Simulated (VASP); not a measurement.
# TiTe2 (P-3m1) in VASP: further runs, part 2 of 3

VASP 6.6.1. Earlier steps stand in the parts before.

**4. Electric field gradients, PBEsol (zz strain of -1 %)**

The input, INCAR:

```
PREC     = Accurate       # precision mode
ENCUT    = 520            # plane-wave cutoff, eV
EDIFF    = 1E-8           # SCF threshold, eV
ISMEAR   = -1             # smearing method
SIGMA    = 0.03           # smearing width, eV
LREAL    = False          # projectors in reciprocal space
LASPH    = True           # aspherical terms in the spheres
NELM     = 60             # most SCF steps
ALGO     = Normal         # electronic algorithm
ISIF     = 2              # what is computed and relaxed
LWAVE    = False          # write WAVECAR
LCHARG   = False          # write CHGCAR
GGA      = PS             # functional
LEFG     = True         
NBANDS   = 19             # bands
```

The input, KPOINTS:

```
regular mesh
0
Gamma
  13 13 7
```

The input, POSCAR:

```
TiTe2
1.0
    3.7770008876      0.0000000000      0.0000000000
   -1.8885004438      3.2709787188      0.0000000000
    0.0000000000      0.0000000000      6.4330200000
Ti Te
1 2
Direct
    0.0000000000      0.0000000000      0.0000000000
    0.6666666667      0.3333333333      0.2628000000
    0.3333333333      0.6666666667      0.7372000000
```

Potentials or basis: VASP PAW PBE potentials, release 64 (Ti_sv, Te).

Command:

```console
$ cat potpaw_PBE.64/Ti_sv/POTCAR potpaw_PBE.64/Te/POTCAR > POTCAR
$ mpirun -np 1 vasp_std > vasp.out
```

OUTCAR:

```text
PREC = Accurate
   ENCUT = 520
   EDIFF = 1E-8
   ISMEAR = -1
   LREAL = False
   LASPH = True
   NELM = 60
   ISIF = 2
   GGA = PS

 ion  position               nearest neighbor table
   1  0.000  0.000  0.000-   2 2.76   3 2.76   2 2.76   3 2.76   2 2.76   3 2.76
   2  0.667  0.333  0.263-   1 2.76   1 2.76   1 2.76
   3  0.333  0.667  0.737-   1 2.76   1 2.76   1 2.76

  LATTYP: Found a hexagonal cell.
 ALAT       =     3.7770008876
 C/A-ratio  =     1.7032084957

  Lattice vectors:

 A1 = (   3.7770008876,   0.0000000000,   0.0000000000)
 A2 = (  -1.8885004438,   3.2709787188,   0.0000000000)
 A3 = (   0.0000000000,   0.0000000000,   6.4330200000)

Analysis of symmetry for initial positions (statically):
=====================================================================
 Subroutine PRICEL returns:
 Original cell was already a primitive cell.

 Routine SETGRP: Setting up the symmetry group for a
 hexagonal supercell.

 Subroutine GETGRP returns: Found 12 space group operations
 (whereof 12 operations were pure point group operations)
 out of a pool of 24 trial point group operations.

The static configuration has the point symmetry D_3d.

Analysis of symmetry for dynamics (positions and initial velocities):
=====================================================================
 Subroutine PRICEL returns:
 Original cell was already a primitive cell.

 Routine SETGRP: Setting up the symmetry group for a
 hexagonal supercell.

 Subroutine GETGRP returns: Found 12 space group operations
 (whereof 12 operations were pure point group operations)
 out of a pool of 24 trial point group operations.

The dynamic configuration has the point symmetry D_3d.

 Subroutine INISYM returns: Found 12 space group operations
 (whereof 12 operations are pure point group operations),
 and found     1 'primitive' translations

----------------------------------------------------------------------------------------

                                     Primitive cell

  volume of cell :      79.4767

  direct lattice vectors                    reciprocal lattice vectors
     3.777000888  0.000000000  0.000000000     0.264760330  0.152859448  0.000000000
    -1.888500444  3.270978719  0.000000000     0.000000000  0.305718895  0.000000000
     0.000000000  0.000000000  6.433020000     0.000000000  0.000000000  0.155447986

  length of vectors
     3.777000888  3.777000888  6.433020000     0.305718895  0.305718895  0.155447986

  position of ions in fractional coordinates (direct lattice)
     0.000000000  0.000000000  0.000000000
     0.666666667  0.333333333  0.262800000
     0.333333333  0.666666667  0.737200000

  ion indices of the primitive-cell ions
   primitive index   ion index
                 1           1
                 2           2
                 3           3

----------------------------------------------------------------------------------------

 KPOINTS: regular mesh

[... 71 lines left out ...]
   IBRION =     -1    ionic relax: 0-MD 1-quasi-New 2-CG
   NFREE  =      0    steps in history (QN), initial steepest desc. (CG)
   ISIF   =      2    stress and relaxation
   ISYM   =      2    0-nonsym 1-usesym 2-fastsym
   POTIM  = 0.5000    time-step for ionic-motion
   TEBEG  =    0.0;   TEEND  =   0.0 temperature during run
   PSTRESS=    0.0 pullay stress
   NELECT =      24.0000    total number of electrons
   NUPDOWN=      -1.0000    fix difference up-down
   EMIN   =  10.00;   EMAX   =-10.00  energy-range for DOS
   EFERMI =   0.00;   METHOD = LEGACY
   ISMEAR =    -1;   SIGMA  =   0.03  broadening in eV -4-tet -1-fermi 0-gaus
   EFERMI_NEDOS =   21; number of points for ismear=-14 and -15
   IALGO  =     38    algorithm
   IMIX   =      4    mixing-type and parameters
     AMIX     =   0.40;   BMIX     =  1.00
     AMIX_MAG =   1.60;   BMIX_MAG =  1.00
  volume/ion in A,a.u.               =      26.49       178.78
  Fermi-wavevector in a.u.,A,eV,Ry     =   1.098328  2.075539 16.413036  1.206324
  Thomas-Fermi vector in A             =   2.234703
   LORBIT       =      0    0 simple, 1 ext, 2 COOP (PROOUT), +10 PAW based schemes
   GGA     = PS    functional components
   LHFCALC =     F    Hartree Fock is set to
   AEXX    =    0.0000 exact exchange contribution
   IVDW    =     0    specifies the selected vdW correction
   LEPSILON=     F    determine dielectric tensor
   LRPA    =     F    only Hartree local field effects (RPA)
 non-spin polarized calculation
  energy-cutoff  :      520.00
  volume of cell :       79.48
 maximum number of plane-waves:      2157
   NGX = 13   NGY = 13   NGZ = 23

 number of electron      23.9999993 magnetization

 Free energy of the ion-electron system (eV)
  ---------------------------------------------------
  ext. energy  EPLUGINS =         0.00000000
  ---------------------------------------------------
  free energy    TOTEN  =       -17.51833097 eV

  energy without entropy =      -17.51411914  energy(sigma->0) =      -17.51622506

 E-fermi :   6.8188     XC(G=0): -10.0503

 val. band max:        6.7944597290   @ k =   0.3077  -0.0000   0.1429
 cond. band min:       6.8191047363   @ k =   0.0000   0.0769   0.1429
 fundamental gap:      0.0246450074
 Fermi energy:         6.8188196966

 k-point     1 :       0.0000    0.0000    0.0000
  band No.  band energies     occupation
      1     -50.4277      2.00000
      2     -26.7901      2.00000
      3     -26.7901      2.00000
      4     -26.7479      2.00000
      5      -5.6731      2.00000
      6      -4.0950      2.00000
[... 505 lines left out ...]
      6      -4.1716      2.00000
[... 11 lines left out ...]
     18      12.3456      0.00000
     19      13.4282      0.00000

 [... further k-points ...]
[... 5 lines left out ...]
  --------------------------------------------------------------------------------------
  -------------------------------------------------------------------------------------
  Total       -1.0411053     -1.0411053     -0.2228571      0.0000000     -0.0000000      0.0000000
  in kB      -20.9877334    -20.9877334     -4.4925952      0.0000000     -0.0000000      0.0000000
  external PRESSURE =     -15.4893540 kB  Pullay stress =       0.0000000 kB

 VOLUME and BASIS-vectors are now :
 -----------------------------------------------------------------------------
  energy-cutoff  :      520.00
  volume of cell :       79.48
      direct lattice vectors                 reciprocal lattice vectors
     3.777000888  0.000000000  0.000000000     0.264760330  0.152859448  0.000000000
    -1.888500444  3.270978719  0.000000000     0.000000000  0.305718895  0.000000000
     0.000000000  0.000000000  6.433020000     0.000000000  0.000000000  0.155447986

 POSITION                                       TOTAL-FORCE (eV/Angst)
 -----------------------------------------------------------------------------------
      0.00000      0.00000      0.00000        -0.000000      0.000000      0.000000
      1.88850      1.09033      1.69060        -0.000000     -0.000000      0.034473
     -0.00000      2.18065      4.74242         0.000000      0.000000     -0.034473
 -----------------------------------------------------------------------------------
    total drift:                                0.000000     -0.000000      0.000000

  FREE ENERGIE OF THE ION-ELECTRON SYSTEM (eV)
  ---------------------------------------------------
  free  energy   TOTEN  =       -17.5183309733 eV

  energy  without entropy=      -17.5141191376  energy(sigma->0) =      -17.51622506

 Electric field gradients (V/A^2)
---------------------------------------------------------------------
 ion       V_xx      V_yy      V_zz      V_xy      V_xz      V_yz
---------------------------------------------------------------------
   1      13.899    13.901   -27.800     0.002     0.000    -0.000
   2      28.292    28.292   -56.584    -0.000     0.000    -0.000
   3      28.292    28.292   -56.584    -0.000     0.000    -0.000
---------------------------------------------------------------------

 Electric field gradients after diagonalization (V/A^2)
 (convention: |V_zz| > |V_xx| > |V_yy|)
----------------------------------------------------------------------
 ion       V_xx      V_yy      V_zz     asymmetry (V_yy - V_xx)/ V_zz
----------------------------------------------------------------------
   1      13.902    13.898   -27.800       0.000
   2      28.292    28.292   -56.584       0.000
   3      28.292    28.292   -56.584       0.000
----------------------------------------------------------------------

           NMR quadrupolar parameters

 Cq : quadrupolar parameter    Cq=e*Q*V_zz/h
 eta: asymmetry parameters     (V_yy - V_xx)/ V_zz
 Q  : nuclear electric quadrupole moment in mb (millibarn)
----------------------------------------------------------------------
 ion       Cq(MHz)       eta       Q (mb)
----------------------------------------------------------------------
   1      -0.067       0.000       1.000
   2      -0.137       0.000       1.000
   3      -0.137       0.000       1.000
----------------------------------------------------------------------
```

Run time: 2.8 min. Hardware: 1 thread of Intel Xeon Platinum 8488C (Sapphire Rapids), shared host; peak memory 0.32 GiB.

What came out:

| Quantity | Value |
| --- | --- |
| Free energy | -17.5183 eV |
| Pressure | -1.5 GPa |
| Largest force | 0.034 eV/Å |
| Band gap on the k mesh | zero (bands 12 and 13 overlap by 0.65 eV) |
| Largest electric field gradient by atom | Ti -27.8; Te -56.6 V/Å² |

Forces in eV/Å, atoms in the order of the input:
```
Ti   0.000  0.000  0.000
Te   0.000  0.000  0.034
Te   0.000  0.000 -0.034
```

Electric field gradients, principal values (V/Å²):
| atom | least | middle | greatest (by size) |
| --- | --- | --- | --- |
| 1 Ti | 13.898 | 13.902 | -27.800 |
| 2 Te | 28.292 | 28.292 | -56.584 |
| 3 Te | 28.292 | 28.292 | -56.584 |

Caveat: the cell differs from its parent crystal (zz strain of -1 %); without QUAD_EFG the Cq values of the log hold for a quadrupole moment of 1 mb, not for the nuclei; the PAW data sets were made with another functional, which shifts forces and pressure a little; spin-orbit coupling is left out, which moves the levels of the heavy elements; this functional lacks dispersion, which binds layers or chains, so the pressure and a relaxed spacing across them are unreliable.

(Continued in part 3 of 3.)

The gap in the log of VASP goes by the Fermi energy; the results here count the filled bands.